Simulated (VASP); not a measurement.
# Pt (I4/mmm) in VASP: further runs

Pt is run at these levels: r2SCAN; tasks: single point.

Program: VASP 6.6.1. These are calculated values, not measurements. Logs are shortened: lines on timing, memory, paths and dates and some standing lists are left out, and cuts for length are marked.

**1. The cell of the first run**

It takes space group I4/mmm (No. 139, tetragonal). Conventional cell: a = 3.168 Å, b = 3.168 Å, c = 3.216 Å, α = 90.00°, β = 90.00°, γ = 90.00°. Pt (site symmetry 4/mmm) has 14 Pt at 2.76 to 3.22 Å within 3.6 Å.

**2. Single point, r2SCAN (strain +0.000 along x and y, +0.015 along z)**

POSCAR

```
Pt
1.0
   -1.5842200000      1.5842200000      1.6079833000
    1.5842200000     -1.5842200000      1.6079833000
    1.5842200000      1.5842200000     -1.6079833000
Pt
1
Direct
    0.0000000000      0.0000000000      0.0000000000
```

INCAR.step1

```
SYSTEM = Pt
PREC = Accurate
ENCUT = 520
ISMEAR = 0
SIGMA = 0.15
LREAL = .False.
LASPH = .True.
NELM = 100
NBANDS = 11
GGA = PE
ALGO = Normal
EDIFF = 1E-4
LWAVE = .True.
LCHARG = .False.
```

INCAR.step2

```
SYSTEM = Pt
PREC = Accurate
ENCUT = 520
EDIFF = 1E-6
ISMEAR = 0
SIGMA = 0.15
LREAL = .False.
LASPH = .True.
NELM = 100
ALGO = Normal
ISIF = 2
LWAVE = .False.
LCHARG = .False.
METAGGA = R2SCAN
LMIXTAU = .True.
NBANDS = 11
ISTART = 1
```

KPOINTS

```
regular mesh
0
Gamma
  22 22 22
  0 0 0
```

Potentials or basis: VASP PAW PBE potentials, release 64 (Pt).

The run is started by

```
> cat potpaw_PBE.64/Pt/POTCAR > POTCAR
> cp INCAR.step1 INCAR
> mpirun -np 1 vasp_std > vasp.out
> cp INCAR.step2 INCAR
> mpirun -np 1 vasp_std > vasp.out
```

OUTCAR:

```text
SYSTEM = Pt
   PREC = Accurate
   ENCUT = 520
   EDIFF = 1E-6
   ISMEAR = 0
   LREAL = .False.
   LASPH = .True.
   NELM = 100
   ISIF = 2
   METAGGA = R2SCAN
   ISTART = 1

 ion  position               nearest neighbor table
   1  0.000  0.000  0.000-

  LATTYP: Found a body centered tetragonal cell.
 ALAT       =     3.1684400000
 C/A-ratio  =     1.0150000000

  Lattice vectors:

 A1 = (  -1.5842200000,   1.5842200000,   1.6079833000)
 A2 = (   1.5842200000,  -1.5842200000,   1.6079833000)
 A3 = (   1.5842200000,   1.5842200000,  -1.6079833000)

Analysis of symmetry for initial positions (statically):
=====================================================================
 Subroutine PRICEL returns:
 Original cell was already a primitive cell.

 Routine SETGRP: Setting up the symmetry group for a
 body centered tetragonal supercell.

 Subroutine GETGRP returns: Found 16 space group operations
 (whereof 16 operations were pure point group operations)
 out of a pool of 16 trial point group operations.

The static configuration has the point symmetry D_4h.

Analysis of symmetry for dynamics (positions and initial velocities):
=====================================================================
 Subroutine PRICEL returns:
 Original cell was already a primitive cell.

 Routine SETGRP: Setting up the symmetry group for a
 body centered tetragonal supercell.

 Subroutine GETGRP returns: Found 16 space group operations
 (whereof 16 operations were pure point group operations)
 out of a pool of 16 trial point group operations.

The dynamic configuration has the point symmetry D_4h.

 Subroutine INISYM returns: Found 16 space group operations
 (whereof 16 operations are pure point group operations),
 and found     1 'primitive' translations

----------------------------------------------------------------------------------------

                                     Primitive cell

  volume of cell :      16.1426

  direct lattice vectors                    reciprocal lattice vectors
    -1.584220000  1.584220000  1.607983300     0.000000000  0.315612731  0.310948503
     1.584220000 -1.584220000  1.607983300     0.315612731  0.000000000  0.310948503
     1.584220000  1.584220000 -1.607983300     0.315612731  0.315612731  0.000000000

  length of vectors
     2.757737535  2.757737535  2.757737535     0.443057973  0.443057973  0.446343804

  position of ions in fractional coordinates (direct lattice)
     0.000000000  0.000000000  0.000000000

  ion indices of the primitive-cell ions
   primitive index   ion index
                 1           1

----------------------------------------------------------------------------------------

 KPOINTS: regular mesh

Automatic generation of k-mesh.
 Grid dimensions read from file:
 generate k-points for:   22   22   22

 Generating k-lattice:

  Cartesian coordinates                     Fractional coordinates (reciprocal lattice)
     0.000000000  0.014346033  0.014134023     0.045454545  0.000000000 -0.000000000
     0.014346033  0.000000000  0.014134023     0.000000000  0.045454545 -0.000000000
     0.014346033  0.014346033  0.000000000     0.000000000  0.000000000  0.045454545

  Length of vectors
     0.020138999  0.020138999  0.020288355

  Shift w.r.t. Gamma in fractional coordinates (k-lattice)
     0.000000000  0.000000000  0.000000000

 Subroutine IBZKPT returns following result:
 ===========================================

 Found    834 irreducible k-points:

 Following reciprocal coordinates:
            Coordinates               Weight
  0.000000  0.000000  0.000000      1.000000
  0.045455 -0.000000  0.000000      8.000000
  0.090909 -0.000000  0.000000      8.000000
  0.136364  0.000000  0.000000      8.000000
  0.181818  0.000000  0.000000      8.000000
  0.227273 -0.000000  0.000000      8.000000
[... 16 lines left out ...]
  0.500000  0.045455  0.000000     16.000000
 -0.454545  0.045455  0.000000     16.000000
 [... further k-points ...]
[... 48 lines left out ...]
      5       8.4350      2.00000
      6       8.5835      2.00000
      7      27.4796      0.00000
      8      27.7766      0.00000
      9      27.7766      0.00000
     10      37.3654      0.00000
     11      37.7301      0.00000

 k-point     2 :       0.0455   -0.0000    0.0000
  band No.  band energies     occupation
      1       0.1634      2.00000
      2       6.0543      2.00000
      3       6.0552      2.00000
      4       6.2093      2.00000
      5       8.4026      2.00000
      6       8.5742      2.00000
      7      27.5380      0.00000
      8      27.8199      0.00000
      9      27.8994      0.00000
     10      35.9333      0.00000
     11      36.5351      0.00000

 k-point     3 :       0.0909   -0.0000    0.0000
  band No.  band energies     occupation
      1       0.4161      2.00000
      2       5.9813      2.00000
      3       6.0570      2.00000
      4       6.3904      2.00000
      5       8.3056      2.00000
      6       8.5640      2.00000
      7      27.6587      0.00000
      8      27.8879      0.00000
      9      28.2617      0.00000
     10      34.4900      0.00000
     11      34.9669      0.00000

 k-point     4 :       0.1364    0.0000    0.0000
  band No.  band energies     occupation
      1       0.8202      2.00000
      2       5.8429      2.00000
      3       6.0525      2.00000
      4       6.7134      2.00000
      5       8.1786      2.00000
      6       8.5649      2.00000
      7      27.6440      0.00000
      8      27.7785      0.00000
      9      28.8460      0.00000
     10      33.3951      0.00000
     11      33.6492      0.00000
[... 239 lines left out ...]
 k-point    22 :       0.4545    0.0455    0.0000
  band No.  band energies     occupation
      1       3.0745      2.00000
      2       4.7466      2.00000
      3       8.2667      2.00000
      4       8.5999      2.00000
      5       9.6997      0.21721
      6      11.0809      0.00000
      7      16.0970      0.00000
      8      23.7602      0.00000
      9      25.9647      0.00000
     10      34.5697      0.00000
     11      35.2408      0.00000

 k-point    23 :       0.5000    0.0455    0.0000
  band No.  band energies     occupation
      1       3.0743      2.00000
      2       4.7461      2.00000
      3       8.2356      2.00000
      4       8.6430      2.00000
      5       9.6972      0.22620
      6      11.0809      0.00000
      7      16.0871      0.00000
      8      23.7585      0.00000
      9      25.9671      0.00000
     10      34.5334      0.00000
     11      35.2747      0.00000

 k-point    24 :      -0.4545    0.0455    0.0000
  band No.  band energies     occupation
      1       3.0880      2.00000
      2       4.7942      2.00000
      3       8.0785      2.00000
      4       8.6221      2.00000
      5       9.2224      1.99891
      6      10.6529      0.00000
      7      17.1302      0.00000
      8      23.9710      0.00000
      9      26.4220      0.00000
     10      34.4781      0.00000
     11      35.0110      0.00000

 [... further k-points ...]

------------------------ aborting loop because EDIFF is reached ----------------------------------------

  FORCE on cell =-STRESS in cart. coord.  units (eV):
  Direction    XX          YY          ZZ          XY          YZ          ZX
  --------------------------------------------------------------------------------------
  -------------------------------------------------------------------------------------
  Total       -0.9689164     -0.9689164     -0.8455852      0.0000000      0.0000000     -0.0000000
  in kB      -96.1666275    -96.1666275    -83.9257933      0.0000000      0.0000000     -0.0000000
  external PRESSURE =     -92.0863495 kB  Pullay stress =       0.0000000 kB

 VOLUME and BASIS-vectors are now :
 -----------------------------------------------------------------------------
  energy-cutoff  :      520.00
  volume of cell :       16.14
      direct lattice vectors                 reciprocal lattice vectors
    -1.584220000  1.584220000  1.607983300     0.000000000  0.315612731  0.310948503
     1.584220000 -1.584220000  1.607983300     0.315612731  0.000000000  0.310948503
     1.584220000  1.584220000 -1.607983300     0.315612731  0.315612731  0.000000000

 POSITION                                       TOTAL-FORCE (eV/Angst)
 -----------------------------------------------------------------------------------
      0.00000      0.00000      0.00000         0.000000     -0.000000      0.000000
 -----------------------------------------------------------------------------------
    total drift:                                0.000000      0.000000     -0.000000

  FREE ENERGIE OF THE ION-ELECTRON SYSTEM (eV)
  ---------------------------------------------------
  free  energy   TOTEN  =       -51.3931880770 eV

  energy  without entropy=      -51.3804097582  energy(sigma->0) =      -51.38679892
```

Run time: 11 min. Hardware: 1 thread of Intel Xeon 8259CL, shared host; peak memory 0.27 GiB.

What came out:

| Quantity | Value |
| --- | --- |
| Free energy | -51.3932 eV |
| Pressure | -9.2 GPa |
| Band gap on the k mesh | zero (bands 5 and 6 overlap by 2.24 eV) |

Stress tensor (GPa, compression positive):
```
-9.62  0.00  0.00
 0.00 -9.62  0.00
 0.00  0.00 -8.39
```

Caveat: the cell differs from its parent crystal (strain +0.000 along x and y, +0.015 along z); the cell stands under tension; the PAW data sets were made with another functional, which shifts forces and pressure a little; spin-orbit coupling is left out, which moves the levels of the heavy elements.

**3. Single point, r2SCAN (strain +0.015 along x and y, -0.015 along z)**

POSCAR

```
Pt
1.0
   -1.6079833000      1.6079833000      1.5604567000
    1.6079833000     -1.6079833000      1.5604567000
    1.6079833000      1.6079833000     -1.5604567000
Pt
1
Direct
    0.0000000000      0.0000000000      0.0000000000
```

INCAR.step1

```
SYSTEM = Pt
PREC = Accurate ; ENCUT = 520
ISMEAR = 0 ; SIGMA = 0.15
LREAL = .False. ; LASPH = .True.
NELM = 60 ; NBANDS = 11
GGA = PE ; ALGO = Normal
EDIFF = 1E-4 ; LWAVE = .True.
LCHARG = .False.
```

INCAR.step2

```
SYSTEM = Pt
PREC = Accurate ; ENCUT = 520
EDIFF = 1E-7 ; ISMEAR = 0
SIGMA = 0.15 ; LREAL = .False.
LASPH = .True. ; NELM = 60
ALGO = Normal ; ISIF = 2
LWAVE = .False. ; LCHARG = .False.
METAGGA = R2SCAN ; LMIXTAU = .True.
NBANDS = 11 ; ISTART = 1
```

KPOINTS is that of step 2.

Potentials or basis: VASP PAW PBE potentials, release 64 (Pt).

The run is started by

```
> cat potpaw_PBE.64/Pt/POTCAR > POTCAR
> cp INCAR.step1 INCAR
> mpirun -np 1 vasp_std > vasp.out
> cp INCAR.step2 INCAR
> mpirun -np 1 vasp_std > vasp.out
```

Run time: 11 min. Hardware: 1 thread of Intel Xeon 8259CL, shared host; peak memory 0.28 GiB.

The run converged. Its results:

| Quantity | Value |
| --- | --- |
| Free energy | -51.3955 eV |
| Pressure | -9.2 GPa |
| Band gap on the k mesh | zero (bands 5 and 6 overlap by 2.25 eV) |

Stress tensor (GPa, compression positive):
```
 -8.30   0.00   0.00
  0.00  -8.30   0.00
  0.00   0.00 -11.07
```

Levels at points of the mesh, in eV from the Fermi level:
| k point | band 3 | band 4 | band 5 | band 6 | band 7 | band 8 |
| --- | --- | --- | --- | --- | --- | --- |
| (0.00, 0.00, 0.00) | -3.39 | -3.39 | -1.23 | -0.91 | 17.90 | 17.90 |
| (0.50, 0.00, 0.00) | -1.18 | -0.66 | 0.60 | 1.07 | 6.53 | 13.96 |
| (0.50, 0.50, 0.00) | -1.45 | -0.86 | 0.42 | 1.02 | 6.26 | 14.33 |
| (0.50, 0.50, 0.50) | 0.51 | 0.51 | 0.61 | 7.75 | 7.75 | 8.71 |

Caveat: the cell differs from its parent crystal (strain +0.015 along x and y, -0.015 along z); the cell stands under tension; the PAW data sets were made with another functional, which shifts forces and pressure a little; spin-orbit coupling is left out, which moves the levels of the heavy elements.

**4. Single point, r2SCAN (strain +0.030 along x and y, -0.030 along z)**

POSCAR

```
Pt
1.0
   -1.6317466000      1.6317466000      1.5366934000
    1.6317466000     -1.6317466000      1.5366934000
    1.6317466000      1.6317466000     -1.5366934000
Pt
1
Direct
    0.0000000000      0.0000000000      0.0000000000
```

INCAR.step1

```
SYSTEM = Pt
  ALGO = Normal
  EDIFF = 1E-4
  ENCUT = 520
  GGA = PE
  ISMEAR = 0
  LASPH = .True.
  LCHARG = .False.
  LREAL = .False.
  LWAVE = .True.
  NBANDS = 11
  NELM = 100
  PREC = Accurate
  SIGMA = 0.15
```

INCAR.step2

```
SYSTEM = Pt
  ALGO = Normal
  EDIFF = 1E-6
  ENCUT = 520
  ISIF = 2
  ISMEAR = 0
  ISTART = 1
  LASPH = .True.
  LCHARG = .False.
  LMIXTAU = .True.
  LREAL = .False.
  LWAVE = .False.
  METAGGA = R2SCAN
  NBANDS = 11
  NELM = 100
  PREC = Accurate
  SIGMA = 0.15
```

KPOINTS

```
k-points
0
Gamma
  22 22 22
  0 0 0
```

The run is started by

```
> cat potpaw_PBE.64/Pt/POTCAR > POTCAR
> cp INCAR.step1 INCAR
> mpirun -np 1 vasp_std > vasp.out
> cp INCAR.step2 INCAR
> mpirun -np 1 vasp_std > vasp.out
```

It took 8.8 min on 1 thread of Intel Xeon 8259CL, shared host; peak memory 0.28 GiB.

It converged, with:

| Item | Value |
| --- | --- |
| Free energy | -51.3885 eV |
| Pressure | -12.2 GPa |
| Band gap on the k mesh | zero (bands 5 and 6 overlap by 2.19 eV) |

Stress tensor (GPa, compression positive):
```
-10.45   0.00   0.00
  0.00 -10.45   0.00
  0.00   0.00 -15.65
```

Levels at points of the mesh, in eV from the Fermi level:
| k point | band 2 | band 3 | band 4 | band 5 | band 6 | band 7 | band 8 | band 9 |
| --- | --- | --- | --- | --- | --- | --- | --- | --- |
| (0.00, 0.00, 0.00) | -3.73 | -3.23 | -3.23 | -1.41 | -0.78 | 17.69 | 17.69 | 18.97 |
| (0.50, 0.00, 0.00) | -4.97 | -1.19 | -0.48 | 0.71 | 1.03 | 6.50 | 13.83 | 15.81 |
| (0.50, 0.50, 0.00) | -4.42 | -1.65 | -0.95 | 0.34 | 0.93 | 5.96 | 14.58 | 17.32 |
| (0.50, 0.50, 0.50) | -5.96 | 0.45 | 0.45 | 0.64 | 7.40 | 7.40 | 9.32 | 12.77 |

Caveat: the cell differs from its parent crystal (strain +0.030 along x and y, -0.030 along z); the stress differs along the axes, from -16 to -10 GPa; the PAW data sets were made with another functional, which shifts forces and pressure a little; spin-orbit coupling is left out, which moves the levels of the heavy elements.

**5. Single point, r2SCAN (strain +0.015 along x and y, +0.000 along z)**

POSCAR

```
Pt
1.0
   -1.6079833000      1.6079833000      1.5842200000
    1.6079833000     -1.6079833000      1.5842200000
    1.6079833000      1.6079833000     -1.5842200000
Pt
1
Direct
    0.0000000000      0.0000000000      0.0000000000
```

INCAR.step1

```
SYSTEM = Pt
PREC = Accurate
ENCUT = 520
ISMEAR = 0
SIGMA = 0.15
LREAL = .FALSE.
LASPH = .TRUE.
NELM = 100
NBANDS = 11
GGA = PE
ALGO = Normal
EDIFF = 1E-4
LWAVE = .TRUE.
LCHARG = .FALSE.
```

INCAR.step2

```
SYSTEM = Pt
PREC = Accurate
ENCUT = 520
EDIFF = 1E-7
ISMEAR = 0
SIGMA = 0.15
LREAL = .FALSE.
LASPH = .TRUE.
NELM = 100
ALGO = Normal
ISIF = 2
LWAVE = .FALSE.
LCHARG = .FALSE.
METAGGA = R2SCAN
LMIXTAU = .TRUE.
NBANDS = 11
ISTART = 1
```

KPOINTS

```
Automatic mesh
0
G
  22 22 22
  0 0 0
```

The run is started by

```
> cat potpaw_PBE.64/Pt/POTCAR > POTCAR
> cp INCAR.step1 INCAR
> mpirun -np 1 vasp_std > vasp.out
> cp INCAR.step2 INCAR
> mpirun -np 1 vasp_std > vasp.out
```

Run time: 11 min. Hardware: 1 thread of Intel Xeon 8259CL, shared host; peak memory 0.28 GiB.

Results (log left out):

```yaml
Free_energy: -51.3771 eV
Pressure: -12.2 GPa
Band_gap_on_the_k_mesh: zero (bands 5 and 6 overlap by 2.16 eV)
```

Stress tensor (GPa, compression positive):
```
-11.78   0.00   0.00
  0.00 -11.78   0.00
  0.00   0.00 -13.02
```

Levels at points of the mesh, in eV from the Fermi level:
```csv
k point,band 3,band 4,band 5,band 6,band 7,band 8
"(0.00, 0.00, 0.00)",-3.36,-3.36,-1.11,-0.96,18.00,18.00
"(0.50, 0.00, 0.00)",-1.16,-0.71,0.62,1.04,6.36,14.01
"(0.50, 0.50, 0.00)",-1.31,-0.80,0.53,1.01,6.23,14.19
"(0.50, 0.50, 0.50)",0.51,0.51,0.56,7.88,7.88,8.35
```

Caveat: the cell differs from its parent crystal (strain +0.015 along x and y, +0.000 along z); the cell stands under tension; the PAW data sets were made with another functional, which shifts forces and pressure a little; spin-orbit coupling is left out, which moves the levels of the heavy elements.

**6. Single point, r2SCAN (strain +0.030 along x and y, -0.015 along z)**

POSCAR

```
Pt
1.0
   -1.6317466000      1.6317466000      1.5604567000
    1.6317466000     -1.6317466000      1.5604567000
    1.6317466000      1.6317466000     -1.5604567000
Pt
1
Direct
    0.0000000000      0.0000000000      0.0000000000
```

INCAR.step1

```
  ALGO = Normal
  EDIFF = 1E-4
  ENCUT = 520
  GGA = PE
  ISMEAR = 0
  LASPH = True
  LCHARG = False
  LREAL = False
  LWAVE = True
  NBANDS = 11
  NELM = 80
  PREC = Accurate
  SIGMA = 0.15
```

INCAR.step2

```
  ALGO = Normal
  EDIFF = 1E-7
  ENCUT = 520
  ISIF = 2
  ISMEAR = 0
  ISTART = 1
  LASPH = True
  LCHARG = False
  LMIXTAU = True
  LREAL = False
  LWAVE = False
  METAGGA = R2SCAN
  NBANDS = 11
  NELM = 80
  PREC = Accurate
  SIGMA = 0.15
```

KPOINTS

```
k-points
0
Gamma
  22 22 22
```

Potentials or basis: VASP PAW PBE potentials, release 64 (Pt).

The run is started by

```
> cat potpaw_PBE.64/Pt/POTCAR > POTCAR
> cp INCAR.step1 INCAR
> mpirun -np 1 vasp_std > vasp.out
> cp INCAR.step2 INCAR
> mpirun -np 1 vasp_std > vasp.out
```

Wall time 11 min (1 thread of Intel Xeon 8259CL, shared host); peak memory 0.28 GiB.

It converged, with:

* Free energy: -51.3625 eV
* Pressure: -14.9 GPa
* Band gap on the k mesh: zero (bands 5 and 6 overlap by 2.13 eV)

Stress tensor (GPa, compression positive):
```
-13.66   0.00   0.00
  0.00 -13.66   0.00
  0.00   0.00 -17.39
```

Levels at points of the mesh, in eV from the Fermi level:
```tsv
k point	band 2	band 3	band 4	band 5	band 6	band 7	band 8	band 9
(0.00, 0.00, 0.00)	-3.56	-3.20	-3.20	-1.27	-0.82	17.80	17.80	18.72
(0.50, 0.00, 0.00)	-4.80	-1.14	-0.56	0.72	1.01	6.32	13.87	15.80
(0.50, 0.50, 0.00)	-4.41	-1.50	-0.88	0.46	0.93	5.93	14.44	16.91
(0.50, 0.50, 0.50)	-5.80	0.46	0.46	0.60	7.53	7.53	8.94	12.61
```

Caveat: the cell differs from its parent crystal (strain +0.030 along x and y, -0.015 along z); the cell stands under tension; the PAW data sets were made with another functional, which shifts forces and pressure a little; spin-orbit coupling is left out, which moves the levels of the heavy elements.

**7. Summary**

```tsv
cell	gap on the mesh (eV)	pressure (GPa)
a = 2.758 Å, angles 109.9, 109.9, 108.7°, 1 atom	none	-9.2
a = 2.758 Å, angles 108.7, 108.7, 111.1°, 1 atom	none	-9.2
a = 2.772 Å, angles 107.9, 107.9, 112.7°, 1 atom	none	-12.2
a = 2.771 Å, angles 109.1, 109.1, 110.3°, 1 atom	none	-12.2
a = 2.786 Å, angles 108.3, 108.3, 111.9°, 1 atom	none	-14.9
```

Alike in all rows: task single point; level r2SCAN; potentials or basis VASP PAW PBE potentials, release 64 (Pt); no spin polarisation; k mesh 22 × 22 × 22; cutoff (eV) 520; smearing gaussian 0.15 eV.

Caveats: the PAW data sets were made with another functional, which shifts forces and pressure a little; spin-orbit coupling is left out, which moves the levels of the heavy elements; the cell stands under tension (at least some runs); the stress differs along the axes, from -16 to -10 GPa (at least some runs).

Total energies depend on the potentials used, so only differences within one code and one set of settings carry meaning.
